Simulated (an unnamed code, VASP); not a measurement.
**NiO2: VASP beside the unnamed code**

```
Ni O
1.0
     1.39172    0.80351    6.97958
    -1.39172    0.80351    6.97958
     0.00000   -1.60702    6.97958
Ni O
1 2
Direct
  0.00000 0.00000 0.00000
  0.62209 0.62209 0.62209
  0.37791 0.37791 0.37791
```

Alike in both runs: task single point; functional PBEsol; k mesh 12 × 12 × 12; occupations gaussian, width 0.02 eV; no spin polarisation.

```csv
,VASP,unnamed code
version,VASP 6.6.1,unnamed code
potentials or method,"VASP PAW PBE potentials, release 64 (Ni, O)","scalar-relativistic, plane waves, PAW"
plane-wave cutoff (eV),520,420
valence electrons in the cell,22,30
```

```tsv
	VASP	unnamed code	unnamed code less VASP
gap on the k mesh at the Fermi level (eV)	1.27	1.28	+0.019
least direct gap on the mesh (eV)	1.50	1.51	+0.016
```

VASP's potentials were made for PBE, not for PBEsol. The functional is the same, so the differences come from potentials, cutoffs and numerics. VASP's potentials hold 22 valence electrons a cell and the unnamed code's 30, so a difference there can come from the potentials and not from the codes.

Time and hardware:

- unnamed code: 28 s of wall time on 1 thread of an Intel Xeon at 2.5 GHz (Skylake/Cascade Lake), started by `dft run input.yaml --threads 1 --pin off --max-ram 2560MiB --backend cpu --events-out ev --progress --plain --runs-dir out`.

Each run was timed once on a host shared with other jobs, which can slow it. A run may also have computed things that aren't shown. The unnamed code was a development build.
